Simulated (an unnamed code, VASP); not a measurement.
**Two plane-wave programs on SrO**

The input POSCAR:

```
SrO
1.0
    0.1150148237      2.5917114565      2.5917114565
    2.5917114565      0.1150148237      2.5917114565
    2.5917114565      2.5917114565      0.1150148237
Sr O
1 1
Direct
    0.0000000000      0.0000000000      0.0000000000
    0.5000000000      0.5000000000      0.5000000000
```

File INCAR.step1:

```
SYSTEM = SrO
  PREC = Accurate
  ENCUT = 520
  EDIFF = 1E-5
  ISMEAR = 0
  SIGMA = 0.01
  LREAL = .False.
  LASPH = .True.
  NELM = 100
  ALGO = Normal
  ISIF = 2
  LWAVE = .True.
  NBANDS = 15
  GGA = PE
```

Contents of INCAR.step2:

```
SYSTEM = SrO
  PREC = Accurate
  ENCUT = 520
  EDIFF = 1E-6
  ISMEAR = 0
  SIGMA = 0.01
  LREAL = .False.
  LASPH = .True.
  NELM = 100
  ALGO = Normal
  ISIF = 2
  LWAVE = .False.
  LCHARG = .True.
  GGA = PE
  LHFCALC = .True.
  HFSCREEN = 0.2079
  PRECFOCK = Normal
  LELF = .True.
  LVHAR = .True.
  NBANDS = 15
  ISTART = 1
```

KPOINTS

```
regular mesh
0
Gamma
  6 6 6
  0 0 0
```

Input for the unnamed code:

```yaml
crystal:
  lattice:
    - [0.1150148237, 2.5917114565, 2.5917114565]
    - [2.5917114565, 0.1150148237, 2.5917114565]
    - [2.5917114565, 2.5917114565, 0.1150148237]
  atoms:
    - { symbol: Sr, position: [0.0, 0.0, 0.0] }
    - { symbol: O, position: [0.5, 0.5, 0.5] }
kpoints:
  mp_grid: { grid: [6, 6, 6] }
  band_path:
    path:
      - [0.0, 0.0, 0.0]
      - [0.5, 0.0, 0.5]
      - [0.625, 0.25, 0.625]
      - [0.375, 0.375, 0.75]
      - [0.5, 0.5, 0.5]
      - [0.5, 0.25, 0.75]
      - [0.0, 0.5, 0.5]
    npoints: 1
hamiltonian:
  xc: hse06
scf:
  occupations: { method: fixed }
  n_extra_bands: 4
output:
  forces: true
  stress: true
  eigenvalues: true
```

Change from the starting cell: epitaxial_111 strain -4.0%.

Alike in both runs: task single point; functional HSE06; k mesh 6 × 6 × 6; no spin polarisation.

```csv
,VASP,unnamed code
version,VASP 6.6.1,unnamed code
potentials or method,"VASP PAW PBE potentials, release 64 (Sr_sv, O)","plane waves, PAW"
plane-wave cutoff (eV),520,420
occupations,"gaussian, width 0.01 eV",fixed
valence electrons in the cell,16,16
```

The unnamed code gave:

```
gap on the k mesh at the Fermi level (eV)                     : 4.69
pressure (GPa)                                                : 5.1
traceless stress, the component that is largest in VASP (GPa) : -2.90
```

**Question.** Estimate VASP's values.

**Answer.** gap on the k mesh at the Fermi level (eV): 4.63; pressure (GPa): 5.8; traceless stress, the component that is largest in VASP (GPa): -2.90.

The unnamed code's warnings: stress exchange threshold loose, stress scf threshold loose.

Cost of the runs:

- unnamed code: 22 s of wall time on 1 NVIDIA H100 GPU, with 2 threads of an AMD EPYC 7R13 (Zen 3).

Each run was timed once on a host shared with other jobs, which can slow it. A time includes anything else that the run computed. The unnamed code was a development build. These times show the scale of the cost.
